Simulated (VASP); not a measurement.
# Te2Mo in VASP: single point with PBEsol+D4

Aim: the single point of Te2Mo with PBEsol+D4.

Program: VASP 6.6.1. These are calculated values, not measurements. Logs are shortened: lines on timing, memory, paths and dates and some standing lists are left out, and cuts for length are marked.

## Step 1: The cell of the first run

The cell holds a slab with vacuum, 3 atoms: a = 3.490 Å, b = 3.490 Å, c = 24.280 Å, α = 90.00°, β = 90.00°, γ = 120.00°.

## Step 2: Single point, PBEsol+D4

Input file INCAR:

```
SYSTEM = Te2Mo
  PREC = Accurate
  ENCUT = 400
  EDIFF = 1E-6
  ISMEAR = 0
  SIGMA = 0.04
  LREAL = .FALSE.
  LASPH = .TRUE.
  NELM = 120
  ALGO = Normal
  ISIF = 2
  LWAVE = .FALSE.
  LCHARG = .FALSE.
  LDIPOL = .TRUE.
  IDIPOL = 3
  DIPOL = 0.5 0.5 0.393
  GGA = PS
  IVDW = 13
  NBANDS = 20
  GGA_COMPAT = .FALSE.
  NELMDL = -8
```

Input file KPOINTS:

```
regular mesh
0
G
  12 12 1
  0 0 0
```

Input file POSCAR:

```
Te2Mo
1.0
    3.4897871160      0.0000000000      0.0000000000
   -1.7448935580      3.0222442963      0.0000000000
    0.0000000000      0.0000000000     24.2800000000
Te Mo
2 1
Direct
    0.6666666667      0.3333333333      0.3187860860
    0.6666666667      0.3333333333      0.4669076185
    0.3333333333      0.6666666667      0.3927976397
```

Potentials or basis: VASP PAW PBE potentials, release 64 (Te, Mo_sv).

Launch:

```sh
> cat potpaw_PBE.64/Te/POTCAR potpaw_PBE.64/Mo_sv/POTCAR > POTCAR
> mpirun -np 1 vasp_std > vasp.out
```

OUTCAR:

```text
SYSTEM = Te2Mo
   PREC = Accurate
   ENCUT = 400
   EDIFF = 1E-6
   ISMEAR = 0
   LREAL = .FALSE.
   LASPH = .TRUE.
   NELM = 120
   ISIF = 2
   GGA = PS
   IVDW = 13
   NELMDL = -8

 ion  position               nearest neighbor table
   1  0.667  0.333  0.319-   3 2.70   3 2.70   3 2.70   2 3.60
   2  0.667  0.333  0.467-   3 2.70   3 2.70   3 2.70   1 3.60
   3  0.333  0.667  0.393-   1 2.70   1 2.70   1 2.70   2 2.70   2 2.70   2 2.70

  LATTYP: Found a hexagonal cell.
 ALAT       =     3.4897871160
 C/A-ratio  =     6.9574444495

  Lattice vectors:

 A1 = (   3.4897871160,   0.0000000000,   0.0000000000)
 A2 = (  -1.7448935580,   3.0222442963,   0.0000000000)
 A3 = (   0.0000000000,   0.0000000000,  24.2800000000)

Analysis of symmetry for initial positions (statically):
=====================================================================
 Subroutine PRICEL returns:
 Original cell was already a primitive cell.

 Routine SETGRP: Setting up the symmetry group for a
 hexagonal supercell.

 Subroutine GETGRP returns: Found  6 space group operations
 (whereof  6 operations were pure point group operations)
 out of a pool of 24 trial point group operations.

The static configuration has the point symmetry C_3v.

Analysis of symmetry for dynamics (positions and initial velocities):
=====================================================================
 Subroutine PRICEL returns:
 Original cell was already a primitive cell.

 Routine SETGRP: Setting up the symmetry group for a
 hexagonal supercell.

 Subroutine GETGRP returns: Found  6 space group operations
 (whereof  6 operations were pure point group operations)
 out of a pool of 24 trial point group operations.

The dynamic configuration has the point symmetry C_3v.

 Subroutine INISYM returns: Found  6 space group operations
 (whereof  6 operations are pure point group operations),
 and found     1 'primitive' translations

----------------------------------------------------------------------------------------

                                     Primitive cell

  volume of cell :     256.0809

  direct lattice vectors                    reciprocal lattice vectors
     3.489787116  0.000000000  0.000000000     0.286550430  0.165439968  0.000000000
    -1.744893558  3.022244296  0.000000000     0.000000000  0.330879936  0.000000000
     0.000000000  0.000000000 24.280000000     0.000000000  0.000000000  0.041186161

  length of vectors
[... 77 lines left out ...]
   NELM   =    120;   NELMIN=  2; NELMDL= -8     # of ELM steps
   EDIFF  = 0.1E-05   stopping-criterion for ELM
   LREAL  =      F    real-space projection
[... 7 lines left out ...]
   TEBEG  =    0.0;   TEEND  =   0.0 temperature during run
   PSTRESS=    0.0 pullay stress
   NELECT =      26.0000    total number of electrons
   NUPDOWN=      -1.0000    fix difference up-down
   EMIN   =  10.00;   EMAX   =-10.00  energy-range for DOS
   EFERMI =   0.00;   METHOD = LEGACY
   ISMEAR =     0;   SIGMA  =   0.04  broadening in eV -4-tet -1-fermi 0-gaus
   EFERMI_NEDOS =   21; number of points for ismear=-14 and -15
   IALGO  =     38    algorithm
   IMIX   =      4    mixing-type and parameters
     AMIX     =   0.40;   BMIX     =  1.00
     AMIX_MAG =   1.60;   BMIX_MAG =  1.00
  volume/ion in A,a.u.               =      85.36       576.04
  Fermi-wavevector in a.u.,A,eV,Ry     =   0.763731  1.443242  7.936067  0.583285
  Thomas-Fermi vector in A             =   1.863477
   LORBIT       =      0    0 simple, 1 ext, 2 COOP (PROOUT), +10 PAW based schemes
   GGA     = PS    functional components
   LHFCALC =     F    Hartree Fock is set to
   AEXX    =    0.0000 exact exchange contribution
   IVDW    =    13    specifies the selected vdW correction
   LEPSILON=     F    determine dielectric tensor
   LRPA    =     F    only Hartree local field effects (RPA)
 non-spin polarized calculation
 Gauss-broadening in eV      SIGMA  =   0.04
  energy-cutoff  :      400.00
  volume of cell :      256.08
 maximum number of plane-waves:      4673
 NGX is ok and might be reduce to    24
   NGX = 11   NGY = 11   NGZ = 79

 dipolmoment           0.000000      0.000000      0.000011 electrons x Angstroem

 number of electron      26.0000003 magnetization

 dipolmoment           0.000000      0.000000     -0.000197 electrons x Angstroem

 Free energy of the ion-electron system (eV)
  ---------------------------------------------------
  ext. energy  EPLUGINS =         0.00000000
  ---------------------------------------------------
  free energy    TOTEN  =       -19.61259828 eV

  energy without entropy =      -19.61259828  energy(sigma->0) =      -19.61259828

 E-fermi :  -0.8538     XC(G=0):  -3.5095

 val. band max:       -1.2048903607   @ k =   0.3333   0.3333   0.0000
 cond. band min:      -0.0059934062   @ k =   0.3333   0.3333   0.0000
 fundamental gap:      1.1988969545
 Fermi energy:        -0.8538307938

 k-point     1 :       0.0000    0.0000    0.0000
  band No.  band energies     occupation
      1     -61.7194      2.00000
      2     -35.9398      2.00000
      3     -35.7851      2.00000
      4     -35.7851      2.00000
      5     -13.9989      2.00000
      6     -13.0107      2.00000
[... 426 lines left out ...]
     19       3.9746      0.00000
     20       6.1762      0.00000

------------------------ aborting loop because EDIFF is reached ----------------------------------------

 vacuum level on the upper side and lower side of the slab       (xc-potential included)        -0.008        -0.004

  DFT-D4 for vdW energy calculation

  Edisp (eV):   -0.67825

  FORCE on cell =-STRESS in cart. coord.  units (eV):
  Direction    XX          YY          ZZ          XY          YZ          ZX
  --------------------------------------------------------------------------------------
  -------------------------------------------------------------------------------------
  Total      -0.59099    -0.59099     0.08449     0.00000     0.00000     0.00000
  in kB      -3.69752    -3.69752     0.52859     0.00000     0.00000     0.00000
  external pressure =       -2.29 kB  Pullay stress =        0.00 kB

 VOLUME and BASIS-vectors are now :
 -----------------------------------------------------------------------------
  energy-cutoff  :      400.00
  volume of cell :      256.08
      direct lattice vectors                 reciprocal lattice vectors
     3.489787116  0.000000000  0.000000000     0.286550430  0.165439968  0.000000000
    -1.744893558  3.022244296  0.000000000     0.000000000  0.330879936  0.000000000
     0.000000000  0.000000000 24.280000000     0.000000000  0.000000000  0.041186161

 POSITION                                       TOTAL-FORCE (eV/Angst)
 -----------------------------------------------------------------------------------
      1.74489      1.00741      7.74013        -0.000000     -0.000000     -0.063803
      1.74489      1.00741     11.33652         0.000000     -0.000000      0.035863
     -0.00000      2.01483      9.53713        -0.000000      0.000000      0.027940
 -----------------------------------------------------------------------------------
    total drift:                                0.000000     -0.000000      0.000706

  FREE ENERGIE OF THE ION-ELECTRON SYSTEM (eV)
  ---------------------------------------------------
  free  energy   TOTEN  =       -20.2908497143 eV

  energy  without entropy=      -20.2908497143  energy(sigma->0) =      -20.29084971

 vacuum level on the upper side and lower side of the slab         3.737         3.740
```

Run time: 93 s. Hardware: 1 thread of Intel Xeon 8481C, shared host; peak memory 0.31 GiB.

What came out:

| Item | Value |
| --- | --- |
| Free energy | -20.2908 eV |
| Largest force | 0.064 eV/Å |
| Band gap on the k mesh | 1.20 eV |
| Dispersion energy per atom | -0.226 eV |

Forces in eV/Å, atoms in the order of the input:
```
Te   0.000  0.000 -0.064
Te   0.000  0.000  0.036
Mo   0.000  0.000  0.028
```

Levels at points of the mesh, in eV from the valence-band top:
```csv
k point,band 11,band 12,band 13,band 14,band 15,band 16
"(0.00, 0.00, 0.00)",-0.84,-0.84,-0.55,3.30,3.30,3.61
"(0.50, 0.00, 0.00)",-1.67,-0.78,-0.20,1.54,1.85,3.40
```

Caveat: the PAW data sets were made with another functional, which shifts forces and pressure a little; spin-orbit coupling is left out, which moves the levels of the heavy elements.
